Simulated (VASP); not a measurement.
# Ni3O4 (Cmmm) in VASP: notebook

Runs on Ni3O4. Level: PBEsol. Tasks: single point.

All numbers are computed with VASP 6.6.1; they aren't measurements. Logs are shortened: lines on timing, memory, paths and dates and some standing lists are left out, and cuts for length are marked.

### 1 The cell of the first run

The structure is orthorhombic, space group Cmmm (No. 65). Conventional cell: a = 5.673 Å, b = 7.612 Å, c = 2.933 Å, α = 90.00°, β = 90.00°, γ = 90.00°. Ni (site symmetry 2/m) has 6 O at 1.92 to 2.04 Å within 2.5 Å. Ni (site symmetry mmm) has 6 O at 1.81 to 1.90 Å within 2.4 Å. Within 2.5 Å of O (site symmetry 2mm) lie 4 Ni at 1.90 to 1.92 Å and 1 O at 2.41 Å. Within 2.4 Å of O (site symmetry m2m) lie 5 Ni at 1.81 to 2.04 Å.

### 2 Single point, PBEsol (strain -0.030 along x and y, +0.030 along z)

INCAR reads:

```
PREC = Accurate
ENCUT = 700
EDIFF = 1E-6
ISMEAR = 0
SIGMA = 0.15
LREAL = F
LASPH = T
NELM = 120
ALGO = Normal
ISIF = 2
LWAVE = F
LCHARG = T
GGA = PS
LELF = T
LVHAR = T
NBANDS = 48
GGA_COMPAT = F
```

KPOINTS reads:

```
regular mesh
0
Gamma
  8 8 14
```

POSCAR reads:

```
Ni3O4
1.0
    2.8365053875     -3.8061089693      0.0000000000
    2.8365053875      3.8061089693      0.0000000000
    0.0000000000      0.0000000000      2.9326825337
Ni O
3 4
Direct
    0.5000000000      0.0000000000      0.5000000000
    0.0000000000      0.5000000000      0.5000000000
    0.0000000000      0.0000000000      0.0000000000
    0.7878888826      0.7878888826      0.5000000000
    0.2121111174      0.2121111174      0.5000000000
    0.2371644473      0.7628355527      0.0000000000
    0.7628355527      0.2371644473      0.0000000000
```

Potentials or basis: VASP PAW PBE potentials, release 64 (Ni_sv_GW, O).

Command:

```sh
$ cat potpaw_PBE.64/Ni_sv_GW/POTCAR potpaw_PBE.64/O/POTCAR > POTCAR
$ mpirun -np 1 vasp_std > vasp.out
```

OUTCAR:

```text
PREC = Accurate
   ENCUT = 700
   EDIFF = 1E-6
   ISMEAR = 0
   LREAL = F
   LASPH = T
   NELM = 120
   ISIF = 2
   GGA = PS

 ion  position               nearest neighbor table
   1  0.500  0.000  0.500-   4 1.92   5 1.92   6 2.04   7 2.04   6 2.04   7 2.04
   2  0.000  0.500  0.500-   4 1.92   5 1.92   6 2.04   7 2.04   6 2.04   7 2.04
   3  0.000  0.000  0.000-   6 1.81   7 1.81   4 1.90   5 1.90   4 1.90   5 1.90
   4  0.788  0.788  0.500-   3 1.90   3 1.90   1 1.92   2 1.92
   5  0.212  0.212  0.500-   3 1.90   3 1.90   1 1.92   2 1.92
   6  0.237  0.763  0.000-   3 1.81   2 2.04   1 2.04   1 2.04   2 2.04
   7  0.763  0.237  0.000-   3 1.81   2 2.04   1 2.04   1 2.04   2 2.04

  LATTYP: Found a base centered orthorhombic cell.
 ALAT       =     5.6730107750
 B/A-ratio  =     1.3418303332
 C/A-ratio  =     0.5169534573

  Lattice vectors:

 A1 = (   2.8365053875,  -3.8061089693,   0.0000000000)
 A2 = (   2.8365053875,   3.8061089693,   0.0000000000)
 A3 = (   0.0000000000,   0.0000000000,   2.9326825337)

Analysis of symmetry for initial positions (statically):
=====================================================================
 Subroutine PRICEL returns:
 Original cell was already a primitive cell.

 Routine SETGRP: Setting up the symmetry group for a
 base centered orthorhombic supercell.

 Subroutine GETGRP returns: Found  8 space group operations
 (whereof  8 operations were pure point group operations)
 out of a pool of  8 trial point group operations.

The static configuration has the point symmetry D_2h.

Analysis of symmetry for dynamics (positions and initial velocities):
=====================================================================
 Subroutine PRICEL returns:
 Original cell was already a primitive cell.

 Routine SETGRP: Setting up the symmetry group for a
 base centered orthorhombic supercell.

 Subroutine GETGRP returns: Found  8 space group operations
 (whereof  8 operations were pure point group operations)
 out of a pool of  8 trial point group operations.

The dynamic configuration has the point symmetry D_2h.

 Subroutine INISYM returns: Found  8 space group operations
 (whereof  8 operations are pure point group operations),
 and found     1 'primitive' translations

----------------------------------------------------------------------------------------

                                     Primitive cell

  volume of cell :      63.3228

  direct lattice vectors                    reciprocal lattice vectors
     2.836505387 -3.806108969  0.000000000     0.176273242 -0.131367757  0.000000000
     2.836505387  3.806108969  0.000000000     0.176273242  0.131367757  0.000000000
     0.000000000  0.000000000  2.932682534     0.000000000  0.000000000  0.340984743

  length of vectors
     4.746812436  4.746812436  2.932682534     0.219840268  0.219840268  0.340984743

  position of ions in fractional coordinates (direct lattice)
     0.500000000  1.000000000  0.500000000
     1.000000000  0.500000000  0.500000000
     0.000000000  0.000000000  0.000000000
     0.787888883  0.787888883  0.500000000
     0.212111117  0.212111117  0.500000000
     0.237164447  0.762835553  0.000000000
     0.762835553  0.237164447  0.000000000

  ion indices of the primitive-cell ions
   primitive index   ion index
                 1           1
                 2           2
                 3           3
                 4           4
                 5           5
                 6           6
                 7           7

----------------------------------------------------------------------------------------

 KPOINTS: regular mesh

Automatic generation of k-mesh.
 Grid dimensions read from file:
 generate k-points for:    8    8   14

 Generating k-lattice:

  Cartesian coordinates                     Fractional coordinates (reciprocal lattice)
     0.022034155 -0.016420970  0.000000000     0.125000000 -0.000000000  0.000000000
     0.022034155  0.016420970  0.000000000    -0.000000000  0.125000000  0.000000000
     0.000000000  0.000000000  0.024356053     0.000000000  0.000000000  0.071428571

  Length of vectors
     0.027480034  0.027480034  0.024356053

  Shift w.r.t. Gamma in fractional coordinates (k-lattice)
     0.000000000  0.000000000  0.000000000

 Subroutine IBZKPT returns following result:
 ===========================================

 Found    168 irreducible k-points:

 Following reciprocal coordinates:
            Coordinates               Weight
  0.000000  0.000000  0.000000      1.000000
  0.125000  0.000000  0.000000      4.000000
  0.250000  0.000000  0.000000      4.000000
  0.375000 -0.000000  0.000000      4.000000
  0.500000  0.000000  0.000000      2.000000
  0.125000  0.125000  0.000000      2.000000
[... 16 lines left out ...]
  0.125000  0.000000  0.071429      8.000000
  0.250000  0.000000  0.071429      8.000000
 [... further k-points ...]
   k-points           NKPTS =    168   k-points in BZ     NKDIM =    168   number of bands    NBANDS=     48
   number of dos      NEDOS =    301   number of ions     NIONS =      7
   total plane-waves  NPLWV =  49392
   dimension x,y,z NGX =    42 NGY =   42 NGZ =   28
   dimension x,y,z NGXF=    84 NGYF=   84 NGZF=   56
   ions per type =               3   4
   NGX,Y,Z   is equivalent  to a cutoff of  14.71, 14.71, 15.87 a.u.
   NGXF,Y,Z  is equivalent  to a cutoff of  29.42, 29.42, 31.74 a.u.
 SYSTEM =  unknown system
   PREC   = accura    normal or accurate (medium, high low for compatibility)
   ISTART =      0    job   : 0-new  1-cont  2-samecut
   ICHARG =      2    charge: 1-file 2-atom 10-const
   ISPIN  =      1    spin polarized calculation?
   LNONCOLLINEAR =      F non collinear calculations
   LSORBIT =      F    spin-orbit coupling
   LASPH  =      T    aspherical Exc in radial PAW
   ENCUT  =  700.0 eV  51.45 Ry    7.17 a.u.  10.24 10.24  6.33*2*pi/ulx,y,z
   NELM   =    120;   NELMIN=  2; NELMDL= -5     # of ELM steps
   EDIFF  = 0.1E-05   stopping-criterion for ELM
   LREAL  =      F    real-space projection
[... 7 lines left out ...]
   TEBEG  =    0.0;   TEEND  =   0.0 temperature during run
   PSTRESS=    0.0 pullay stress
   NELECT =      78.0000    total number of electrons
   NUPDOWN=      -1.0000    fix difference up-down
   EMIN   =  10.00;   EMAX   =-10.00  energy-range for DOS
   EFERMI =   0.00;   METHOD = LEGACY
   ISMEAR =     0;   SIGMA  =   0.15  broadening in eV -4-tet -1-fermi 0-gaus
   EFERMI_NEDOS =   21; number of points for ismear=-14 and -15
   IALGO  =     38    algorithm
   IMIX   =      4    mixing-type and parameters
     AMIX     =   0.40;   BMIX     =  1.00
     AMIX_MAG =   1.60;   BMIX_MAG =  1.00
  volume/ion in A,a.u.               =       9.05        61.05
  Fermi-wavevector in a.u.,A,eV,Ry     =   1.754903  3.316285 41.901643  3.079684
  Thomas-Fermi vector in A             =   2.824753
   LORBIT       =      0    0 simple, 1 ext, 2 COOP (PROOUT), +10 PAW based schemes
   GGA     = PS    functional components
   LHFCALC =     F    Hartree Fock is set to
   AEXX    =    0.0000 exact exchange contribution
   IVDW    =     0    specifies the selected vdW correction
   LEPSILON=     F    determine dielectric tensor
   LRPA    =     F    only Hartree local field effects (RPA)
 non-spin polarized calculation
 Gauss-broadening in eV      SIGMA  =   0.15
  energy-cutoff  :      700.00
  volume of cell :       63.32
 maximum number of plane-waves:      2696
 NGX is ok and might be reduce to    42
   NGX = 21   NGY = 21   NGZ = 13

 number of electron      77.9999978 magnetization

 Free energy of the ion-electron system (eV)
  ---------------------------------------------------
  ext. energy  EPLUGINS =         0.00000000
  ---------------------------------------------------
  free energy    TOTEN  =       -46.98709855 eV

  energy without entropy =      -46.93156310  energy(sigma->0) =      -46.95933083

 E-fermi :   6.1414     XC(G=0): -12.7611

 val. band max:        6.1402657562   @ k =  -0.1250   0.1250   0.3571
 cond. band min:       6.1425248227   @ k =   0.3750   0.1250   0.4286
 fundamental gap:      0.0022590665
 Fermi energy:         6.1413623259

 k-point     1 :       0.0000    0.0000    0.0000
  band No.  band energies     occupation
      1     -98.6215      2.00000
      2     -97.0169      2.00000
      3     -97.0152      2.00000
      4     -59.3557      2.00000
      5     -59.1605      2.00000
      6     -58.9337      2.00000
[... 40 lines left out ...]
     47      15.2943      0.00000
     48      18.0113      0.00000

 k-point     2 :       0.1250    0.0000    0.0000
  band No.  band energies     occupation
      1     -98.6216      2.00000
      2     -97.0169      2.00000
      3     -97.0153      2.00000
      4     -59.3557      2.00000
      5     -59.1605      2.00000
      6     -58.9337      2.00000
[... 40 lines left out ...]
     47      15.4575      0.00000
     48      17.9931      0.00000

 k-point     3 :       0.2500    0.0000    0.0000
  band No.  band energies     occupation
      1     -98.6215      2.00000
      2     -97.0167      2.00000
      3     -97.0155      2.00000
      4     -59.3556      2.00000
      5     -59.1604      2.00000
      6     -58.9337      2.00000
[... 40 lines left out ...]
     47      15.8111      0.00000
     48      17.8346      0.00000

 k-point     4 :       0.3750   -0.0000    0.0000
  band No.  band energies     occupation
      1     -98.6215      2.00000
      2     -97.0164      2.00000
      3     -97.0158      2.00000
      4     -59.3555      2.00000
      5     -59.1604      2.00000
      6     -58.9336      2.00000
[... 958 lines left out ...]
     47      15.4377      0.00000
     48      17.9333      0.00000

 k-point    23 :       0.1250    0.0000    0.0714
  band No.  band energies     occupation
      1     -98.6215      2.00000
      2     -97.0168      2.00000
      3     -97.0152      2.00000
      4     -59.3556      2.00000
      5     -59.1615      2.00000
      6     -58.9335      2.00000
[... 40 lines left out ...]
     47      15.6004      0.00000
     48      17.8692      0.00000

 k-point    24 :       0.2500    0.0000    0.0714
  band No.  band energies     occupation
      1     -98.6215      2.00000
      2     -97.0166      2.00000
      3     -97.0155      2.00000
      4     -59.3555      2.00000
      5     -59.1615      2.00000
      6     -58.9335      2.00000
[... 40 lines left out ...]
     47      15.9458      0.00000
     48      17.7984      0.00000

 [... further k-points ...]

------------------------ aborting loop because EDIFF is reached ----------------------------------------

  FORCE on cell =-STRESS in cart. coord.  units (eV):
  Direction    XX          YY          ZZ          XY          YZ          ZX
  --------------------------------------------------------------------------------------
  -------------------------------------------------------------------------------------
  Total        2.7593379      5.3088019      0.4089717      0.0000000      0.0000000      0.0000000
  in kB       69.8161006    134.3220228     10.3477041      0.0000000      0.0000000      0.0000000
  external PRESSURE =      71.4952758 kB  Pullay stress =       0.0000000 kB

 VOLUME and BASIS-vectors are now :
 -----------------------------------------------------------------------------
  energy-cutoff  :      700.00
  volume of cell :       63.32
      direct lattice vectors                 reciprocal lattice vectors
     2.836505387 -3.806108969  0.000000000     0.176273242 -0.131367757  0.000000000
     2.836505387  3.806108969  0.000000000     0.176273242  0.131367757  0.000000000
     0.000000000  0.000000000  2.932682534     0.000000000  0.000000000  0.340984743

 POSITION                                       TOTAL-FORCE (eV/Angst)
 -----------------------------------------------------------------------------------
      1.41825     -1.90305      1.46634        -0.000000     -0.000000      0.000000
      1.41825      1.90305      1.46634        -0.000000      0.000000      0.000000
      0.00000      0.00000      0.00000        -0.000000      0.000000      0.000000
      4.46970      0.00000      1.46634        -0.322739      0.000000     -0.000000
      1.20331      0.00000      1.46634         0.322739      0.000000      0.000000
      2.83651      2.00076      0.00000        -0.000000     -0.726752      0.000000
      2.83651     -2.00076      0.00000        -0.000000      0.726752      0.000000
 -----------------------------------------------------------------------------------
    total drift:                                0.000000      0.000000     -0.000000

  FREE ENERGIE OF THE ION-ELECTRON SYSTEM (eV)
  ---------------------------------------------------
  free  energy   TOTEN  =       -46.9870985491 eV

  energy  without entropy=      -46.9315631045  energy(sigma->0) =      -46.95933083
```

Run time: 9.2 min. Hardware: 1 thread of Intel Xeon 6975P-C (Granite Rapids), shared host; peak memory 0.72 GiB.

Results:

| Item | Value |
| --- | --- |
| Free energy | -46.9871 eV |
| Pressure | 7.1 GPa |
| Largest force | 0.727 eV/Å |
| Band gap on the k mesh | zero (bands 39 and 40 overlap by 0.38 eV) |

Forces in eV/Å, atoms in the order of the input:
```
Ni   0.000  0.000  0.000
Ni   0.000  0.000  0.000
Ni   0.000  0.000  0.000
O   -0.323  0.000  0.000
O    0.323  0.000  0.000
O    0.000 -0.727  0.000
O    0.000  0.727  0.000
```

Stress tensor (GPa, compression positive):
```
 6.98  0.00  0.00
 0.00 13.43  0.00
 0.00  0.00  1.03
```

Caveat: the cell differs from its parent crystal (strain -0.030 along x and y, +0.030 along z); the stress differs along the axes, from 1 to 13 GPa; the PAW data sets were made with another functional, which shifts forces and pressure a little; the run has no spin polarisation; semilocal functionals often make such compounds metallic where correlation or magnetic order opens a gap, which also shifts bond lengths. Spin polarisation is off, so any magnetic state and its effect on volume and gap are missing.

(Continued in part 2 of 2.)
